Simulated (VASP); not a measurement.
# MoC2 (P6/mmm) in VASP: single point with PBE

Aim: the single point of MoC2 with PBE.

Program: VASP 6.6.1. These are calculated values, not measurements. Logs are shortened: lines on timing, memory, paths and dates and some standing lists are left out, and cuts for length are marked.

**1. The cell of the first run**

The structure is hexagonal, space group P6/mmm (No. 191). The conventional cell has a = 2.513 Å, b = 2.513 Å, c = 9.143 Å, α = 90.00°, β = 90.00°, γ = 120.00°. Within 3.3 Å of Mo (site symmetry 6/mmm) lie 6 Mo at 2.51 Å. C (site symmetry -6m2) has 3 C at 1.45 Å within 1.9 Å.

**2. Single point, PBE**

Contents of INCAR:

```
ALGO = Normal ; EDIFF = 1E-6
ENCUT = 600 ; GGA = PE
GGA_COMPAT = False ; ISIF = 2
ISMEAR = 0 ; LASPH = True
LCHARG = False ; LREAL = False
LWAVE = False ; NBANDS = 18
NELM = 120 ; PREC = Accurate
SIGMA = 0.1
```

Contents of KPOINTS:

```
k-points
0
Gamma
  9 9 4
```

Contents of POSCAR:

```
MoC2
1.0
    2.5132424777      0.0000000000      0.0000000000
   -1.2566212389      2.1765318316      0.0000000000
    0.0000000000      0.0000000000      9.1425211978
Mo C
1 2
Direct
    0.0000000000      0.0000000000      0.5000000000
    0.3333333333      0.6666666667      0.0000000000
    0.6666666667      0.3333333333      0.0000000000
```

Potentials or basis: VASP PAW PBE potentials, release 64 (Mo_sv, C).

Started as:

```sh
> cat potpaw_PBE.64/Mo_sv/POTCAR potpaw_PBE.64/C/POTCAR > POTCAR
> mpirun -np 1 vasp_std > vasp.out
```

OUTCAR:

```text
EDIFF = 1E-6
   ENCUT = 600
   GGA = PE
   ISIF = 2
   ISMEAR = 0
   LASPH = True
   LREAL = False
   NELM = 120
   PREC = Accurate

 ion  position               nearest neighbor table
   1  0.000  0.000  0.500-
   2  0.333  0.667  0.000-   3 1.45   3 1.45   3 1.45
   3  0.667  0.333  0.000-   2 1.45   2 1.45   2 1.45

  LATTYP: Found a hexagonal cell.
 ALAT       =     2.5132424777
 C/A-ratio  =     3.6377394059

  Lattice vectors:

 A1 = (   2.5132424777,   0.0000000000,   0.0000000000)
 A2 = (  -1.2566212389,   2.1765318316,   0.0000000000)
 A3 = (   0.0000000000,   0.0000000000,   9.1425211978)

Analysis of symmetry for initial positions (statically):
=====================================================================
 Subroutine PRICEL returns:
 Original cell was already a primitive cell.

 Routine SETGRP: Setting up the symmetry group for a
 hexagonal supercell.

 Subroutine GETGRP returns: Found 24 space group operations
 (whereof 24 operations were pure point group operations)
 out of a pool of 24 trial point group operations.

The static configuration has the point symmetry D_6h.

Analysis of symmetry for dynamics (positions and initial velocities):
=====================================================================
 Subroutine PRICEL returns:
 Original cell was already a primitive cell.

 Routine SETGRP: Setting up the symmetry group for a
 hexagonal supercell.

 Subroutine GETGRP returns: Found 24 space group operations
 (whereof 24 operations were pure point group operations)
 out of a pool of 24 trial point group operations.

The dynamic configuration has the point symmetry D_6h.

 Subroutine INISYM returns: Found 24 space group operations
 (whereof 24 operations are pure point group operations),
 and found     1 'primitive' translations

----------------------------------------------------------------------------------------

                                     Primitive cell

  volume of cell :      50.0110

  direct lattice vectors                    reciprocal lattice vectors
     2.513242478  0.000000000  0.000000000     0.397892368  0.229723266  0.000000000
    -1.256621239  2.176531832  0.000000000     0.000000000  0.459446531  0.000000000
     0.000000000  0.000000000  9.142521198     0.000000000  0.000000000  0.109379019
[... 83 lines left out ...]
   LASPH  =      T    aspherical Exc in radial PAW
   ENCUT  =  600.0 eV  44.10 Ry    6.64 a.u.   5.02  5.02 18.26*2*pi/ulx,y,z
   NELM   =    120;   NELMIN=  2; NELMDL= -5     # of ELM steps
   EDIFF  = 0.1E-05   stopping-criterion for ELM
   LREAL  =      F    real-space projection
   EDIFFG = 0.1E-04   stopping-criterion for IOM
   NSW    =      0    number of steps for IOM
   IBRION =     -1    ionic relax: 0-MD 1-quasi-New 2-CG
   NFREE  =      0    steps in history (QN), initial steepest desc. (CG)
   ISIF   =      2    stress and relaxation
   ISYM   =      2    0-nonsym 1-usesym 2-fastsym
   POTIM  = 0.5000    time-step for ionic-motion
   TEBEG  =    0.0;   TEEND  =   0.0 temperature during run
   PSTRESS=    0.0 pullay stress
   NELECT =      22.0000    total number of electrons
   NUPDOWN=      -1.0000    fix difference up-down
   EMIN   =  10.00;   EMAX   =-10.00  energy-range for DOS
   EFERMI =   0.00;   METHOD = LEGACY
   ISMEAR =     0;   SIGMA  =   0.10  broadening in eV -4-tet -1-fermi 0-gaus
   EFERMI_NEDOS =   21; number of points for ismear=-14 and -15
   IALGO  =     38    algorithm
   IMIX   =      4    mixing-type and parameters
     AMIX     =   0.40;   BMIX     =  1.00
     AMIX_MAG =   1.60;   BMIX_MAG =  1.00
  volume/ion in A,a.u.               =      16.67       112.50
  Fermi-wavevector in a.u.,A,eV,Ry     =   1.245070  2.352842 21.091757  1.550200
  Thomas-Fermi vector in A             =   2.379309
   LORBIT       =      0    0 simple, 1 ext, 2 COOP (PROOUT), +10 PAW based schemes
   GGA     = PE    functional components
   LHFCALC =     F    Hartree Fock is set to
   AEXX    =    0.0000 exact exchange contribution
   IVDW    =     0    specifies the selected vdW correction
   LEPSILON=     F    determine dielectric tensor
   LRPA    =     F    only Hartree local field effects (RPA)
 non-spin polarized calculation
 Gauss-broadening in eV      SIGMA  =   0.10
  energy-cutoff  :      600.00
  volume of cell :       50.01
 maximum number of plane-waves:      1692
 NGX is ok and might be reduce to    20
   NGX =  9   NGY =  9   NGZ = 37

 number of electron      22.0000000 magnetization

 Free energy of the ion-electron system (eV)
  ---------------------------------------------------
  ext. energy  EPLUGINS =         0.00000000
  ---------------------------------------------------
  free energy    TOTEN  =       -26.92216302 eV

  energy without entropy =      -26.90944564  energy(sigma->0) =      -26.91580433

 E-fermi :   3.9610     XC(G=0):  -9.2167

 val. band max:        3.9334223058   @ k =   0.1111  -0.0000   0.2500
 cond. band min:       4.0047877754   @ k =   0.1111  -0.0000   0.5000
 fundamental gap:      0.0713654696
 Fermi energy:         3.9609730268

 k-point     1 :       0.0000    0.0000    0.0000
  band No.  band energies     occupation
      1     -57.0668      2.00000
      2     -31.1359      2.00000
      3     -29.5816      2.00000
      4     -29.5816      2.00000
      5     -15.0766      2.00000
      6      -3.2257      2.00000
[... 481 lines left out ...]
      5      -8.4456      2.00000
      6      -8.4456      2.00000
[... 10 lines left out ...]
     17      14.5855      0.00000
     18      15.1985      0.00000

 [... further k-points ...]

------------------------ aborting loop because EDIFF is reached ----------------------------------------

  FORCE on cell =-STRESS in cart. coord.  units (eV):
  Direction    XX          YY          ZZ          XY          YZ          ZX
  --------------------------------------------------------------------------------------
  -------------------------------------------------------------------------------------
  Total        0.0902593      0.0902593      0.0080367     -0.0000000     -0.0000000     -0.0000000
  in kB        2.8915938      2.8915938      0.2574685     -0.0000000     -0.0000000     -0.0000000
  external PRESSURE =       2.0135520 kB  Pullay stress =       0.0000000 kB

 VOLUME and BASIS-vectors are now :
 -----------------------------------------------------------------------------
  energy-cutoff  :      600.00
  volume of cell :       50.01
      direct lattice vectors                 reciprocal lattice vectors
     2.513242478  0.000000000  0.000000000     0.397892368  0.229723266  0.000000000
    -1.256621239  2.176531832  0.000000000     0.000000000  0.459446531  0.000000000
     0.000000000  0.000000000  9.142521198     0.000000000  0.000000000  0.109379019

 POSITION                                       TOTAL-FORCE (eV/Angst)
 -----------------------------------------------------------------------------------
      0.00000      0.00000      4.57126        -0.000000      0.000000      0.000000
     -0.00000      1.45102      0.00000         0.000000     -0.000000      0.000000
      1.25662      0.72551      0.00000        -0.000000      0.000000      0.000000
 -----------------------------------------------------------------------------------
    total drift:                                0.000000     -0.000000     -0.000000

  FREE ENERGIE OF THE ION-ELECTRON SYSTEM (eV)
  ---------------------------------------------------
  free  energy   TOTEN  =       -26.9221630245 eV

  energy  without entropy=      -26.9094456369  energy(sigma->0) =      -26.91580433
```

Run time: 34 s. Hardware: 1 thread of Intel Xeon 8481C, shared host; peak memory 0.2 GiB.

Results:

| Property | Result |
| --- | --- |
| Free energy | -26.9222 eV |
| Pressure | 0.2 GPa |
| Band gap on the k mesh | zero (bands 11 and 12 overlap by 2.29 eV) |

The gap in the log of VASP goes by the Fermi energy; the results here count the filled bands.